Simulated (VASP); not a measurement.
A run of VASP 6.6.1:

The input INCAR:

```
PREC     = Accurate       # precision mode
ENCUT    = 520            # plane-wave cutoff, eV
EDIFF    = 1E-6           # SCF threshold, eV
ISMEAR   = 0              # smearing method
SIGMA    = 0.15           # smearing width, eV
LREAL    = False          # projectors in reciprocal space
LASPH    = True           # aspherical terms in the spheres
NELM     = 60             # most SCF steps
ALGO     = Normal         # electronic algorithm
ISIF     = 2              # what is computed and relaxed
LWAVE    = False          # write WAVECAR
LCHARG   = False          # write CHGCAR
GGA      = PS             # functional
NBANDS   = 52             # bands
```

Contents of KPOINTS:

```
regular mesh
0
Gamma
  9 9 8
```

The input POSCAR:

```
Zr3O
1.0
    5.4137257825      0.0000000000      0.0000000000
   -2.7068628913      4.6884240568      0.0000000000
    0.0000000000      0.0000000000      5.4857283354
Zr O
6 2
Direct
    0.3596178438      0.0000000000      0.0000000000
    0.3596178438      0.3596178438      0.5000000000
    0.0000000000      0.3596178438      0.0000000000
    0.6403821562      0.0000000000      0.5000000000
    0.6403821562      0.6403821562      0.0000000000
    0.0000000000      0.6403821562      0.5000000000
    0.3333333333      0.6666666667      0.2500000000
    0.6666666667      0.3333333333      0.7500000000
```

Potentials or basis: VASP PAW PBE potentials, release 64 (Zr_sv, O).

The run is started by

```sh
$ cat potpaw_PBE.64/Zr_sv/POTCAR potpaw_PBE.64/O/POTCAR > POTCAR
$ mpirun -np 1 vasp_std > vasp.out
```

Hardware: 1 thread of Intel(R) Xeon(R) 6975P-C (Granite Rapids) (shared host).

How long does it take, and how much memory?

It took 3.2 min on 1 thread of Intel(R) Xeon(R) 6975P-C (Granite Rapids), with other jobs on the host, peak memory 0.43 GiB. Counts: scf iterations 14, k points 60.
